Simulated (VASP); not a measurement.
# RaS in VASP: notebook, part 2 of 2

VASP 6.6.1. The steps go on from the part before.

### 3 Single point, PBE (atom 1 (Ra) moved 0.08 Å along y)

INCAR

```
ALGO = Normal ; EDIFF = 1E-6
ENCUT = 520 ; GGA = PE
ISIF = 2 ; ISMEAR = 0
LASPH = True ; LCHARG = False
LREAL = False ; LWAVE = False
NBANDS = 15 ; NELM = 100
PREC = Accurate ; SIGMA = 0.05
```

KPOINTS

```
k-points
0
Gamma
  6 6 6
```

POSCAR

```
RaS
1.0
    0.0000000000      3.6207348183      3.6207348183
    3.6207348183      0.0000000000      3.6207348183
    3.6207348183      3.6207348183      0.0000000000
Ra S
1 1
Direct
    0.0110474812     -0.0110474812      0.0110474812
    0.2500000000      0.2500000000      0.2500000000
```

Potentials or basis: VASP PAW PBE potentials, release 64 (Ra_sv, S).

Command:

```bash
cat potpaw_PBE.64/Ra_sv/POTCAR potpaw_PBE.64/S/POTCAR > POTCAR
mpirun -np 1 vasp_std > vasp.out
```

OUTCAR:

```text
EDIFF = 1E-6
   ENCUT = 520
   GGA = PE
   ISIF = 2
   ISMEAR = 0
   LASPH = True
   LREAL = False
   NELM = 100
   PREC = Accurate

 ion  position               nearest neighbor table
   1  0.011  0.989  0.011-   2 3.09   2 3.09   2 3.18   2 3.18
   2  0.250  0.250  0.250-   1 3.09   1 3.09   1 3.18   1 3.18

  LATTYP: Found a face centered cubic cell.
 ALAT       =     7.2414696366

  Lattice vectors:

 A1 = (   0.0000000000,   3.6207348183,   3.6207348183)
 A2 = (   3.6207348183,   0.0000000000,   3.6207348183)
 A3 = (   3.6207348183,   3.6207348183,   0.0000000000)

Analysis of symmetry for initial positions (statically):
=====================================================================
 Subroutine PRICEL returns:
 Original cell was already a primitive cell.

 Routine SETGRP: Setting up the symmetry group for a
 face centered cubic supercell.

 Subroutine GETGRP returns: Found  4 space group operations
 (whereof  4 operations were pure point group operations)
 out of a pool of 48 trial point group operations.

The static configuration has the point symmetry C_2v.

[... 175 lines left out ...]
      6      -0.0979      2.00000
      7      -0.0930      2.00000
      8      -0.0745      2.00000
      9       2.7707      0.00000
     10       5.9489      0.00000
     11       5.9529      0.00000
     12       7.1561      0.00000
     13       7.3144      0.00000
     14       7.4445      0.00000
[... 401 lines left out ...]
      2     -10.1978      2.00000
      3      -9.3356      2.00000
      4      -9.2809      2.00000
      5      -8.3896      2.00000
      6      -0.2350      2.00000
      7       0.0494      2.00000
      8       0.1642      2.00000
      9       4.0555      0.00000
     10       5.2820      0.00000
     11       5.6080      0.00000
     12       6.9710      0.00000
     13       7.8963      0.00000
     14       8.1162      0.00000
     15       8.5021      0.00000

 [... further k-points ...]

------------------------ aborting loop because EDIFF is reached ----------------------------------------

  FORCE on cell =-STRESS in cart. coord.  units (eV):
  Direction    XX          YY          ZZ          XY          YZ          ZX
  --------------------------------------------------------------------------------------
  -------------------------------------------------------------------------------------
  Total        0.0269051     -0.0073514      0.0269051      0.0000000      0.0000000      0.3558441
  in kB        0.4540723     -0.1240690      0.4540723      0.0000000      0.0000000      6.0055149
  external PRESSURE =       0.2613585 kB  Pullay stress =       0.0000000 kB

 VOLUME and BASIS-vectors are now :
 -----------------------------------------------------------------------------
  energy-cutoff  :      520.00
  volume of cell :       94.93
      direct lattice vectors                 reciprocal lattice vectors
     0.000000000  3.620734818  3.620734818    -0.138093516  0.138093516  0.138093516
     3.620734818  0.000000000  3.620734818     0.138093516 -0.138093516  0.138093516
     3.620734818  3.620734818  0.000000000     0.138093516  0.138093516 -0.138093516

 POSITION                                       TOTAL-FORCE (eV/Angst)
 -----------------------------------------------------------------------------------
      3.62073      0.08000      3.62073         0.000000     -0.251976      0.000000
      1.81037      1.81037      1.81037         0.000000      0.251976      0.000000
 -----------------------------------------------------------------------------------
    total drift:                                0.000000      0.000096      0.000000

  FREE ENERGIE OF THE ION-ELECTRON SYSTEM (eV)
  ---------------------------------------------------
  free  energy   TOTEN  =        -8.9220215718 eV

  energy  without entropy=       -8.9220215718  energy(sigma->0) =       -8.92202157
```

OSZICAR:

```text
N       E                     dE             d eps       ncg     rms          rms(c)
DAV:   1     0.111499000153E+03    0.11150E+03   -0.57847E+03  1380   0.871E+02
DAV:   2     0.179965984574E+01   -0.10970E+03   -0.10111E+03  1823   0.180E+02
DAV:   3    -0.975219539034E+01   -0.11552E+02   -0.11443E+02  2024   0.644E+01
DAV:   4    -0.100758309867E+02   -0.32364E+00   -0.32331E+00  2211   0.132E+01
DAV:   5    -0.100832676593E+02   -0.74367E-02   -0.74363E-02  2143   0.159E+00    0.982E+00
DAV:   6    -0.894831329852E+01    0.11350E+01   -0.18294E+00  1765   0.635E+00    0.575E+00
DAV:   7    -0.889757660292E+01    0.50737E-01   -0.50107E-01  1770   0.335E+00    0.538E+00
DAV:   8    -0.890137128834E+01   -0.37947E-02   -0.28739E-02  2204   0.107E+00    0.479E+00
DAV:   9    -0.891798418967E+01   -0.16613E-01   -0.36773E-02  1485   0.120E+00    0.153E+00
DAV:  10    -0.891926465222E+01   -0.12805E-02   -0.23960E-03  1828   0.275E-01    0.123E+00
DAV:  11    -0.892178871374E+01   -0.25241E-02   -0.33361E-03  1471   0.315E-01    0.259E-01
DAV:  12    -0.892203758090E+01   -0.24887E-03   -0.35540E-04  1689   0.105E-01    0.487E-01
DAV:  13    -0.892199457034E+01    0.43011E-04   -0.11885E-04  1793   0.673E-02    0.130E-01
DAV:  14    -0.892201724873E+01   -0.22678E-04   -0.62302E-05  1530   0.453E-02    0.530E-02
DAV:  15    -0.892202060264E+01   -0.33539E-05   -0.77044E-06  2517   0.160E-02    0.315E-02
DAV:  16    -0.892202157183E+01   -0.96919E-06   -0.29819E-06  1548   0.949E-03
   1 F= -.89220216E+01 E0= -.89220216E+01  d E =-.821389E-18
```

It took 38 s on 1 thread of Intel Xeon Platinum 8559C (Emerald Rapids), shared host; peak memory 0.29 GiB.

Results:

```yaml
Free_energy: -8.9220 eV
Pressure: 0.0 GPa
Largest_force: 0.252 eV/Å
Band_gap_on_the_k_mesh: 2.16 eV (least direct gap 2.85 eV)
```

Forces in eV/Å, atoms in the order of the input:
```
Ra   0.000 -0.252  0.000
S    0.000  0.252  0.000
```

Levels at points of the mesh, in eV from the valence-band top:
```
           k point  band 5  band 6  band 7  band 8  band 9  band 10  band 11  band 12
(0.00, 0.00, 0.00)   -9.84   -0.71   -0.71   -0.69    2.16     5.33     5.34     6.54
(0.50, 0.00, 0.00)   -8.91   -0.65   -0.50   -0.43    4.26     4.95     5.28     5.49
(0.00, 0.50, 0.00)   -8.78   -0.66   -0.45   -0.38    4.15     4.87     5.22     5.42
(0.50, 0.50, 0.00)   -8.58   -1.20   -0.01   -0.01    3.52     4.41     6.59     6.59
(0.50, 0.00, 0.50)   -8.60   -1.20   -0.01    0.00    3.51     4.43     6.60     6.60
```

Caveat: the cell differs from its parent crystal (atom 1 (Ra) moved 0.08 Å along y); spin-orbit coupling is left out, which moves the levels of the heavy elements.
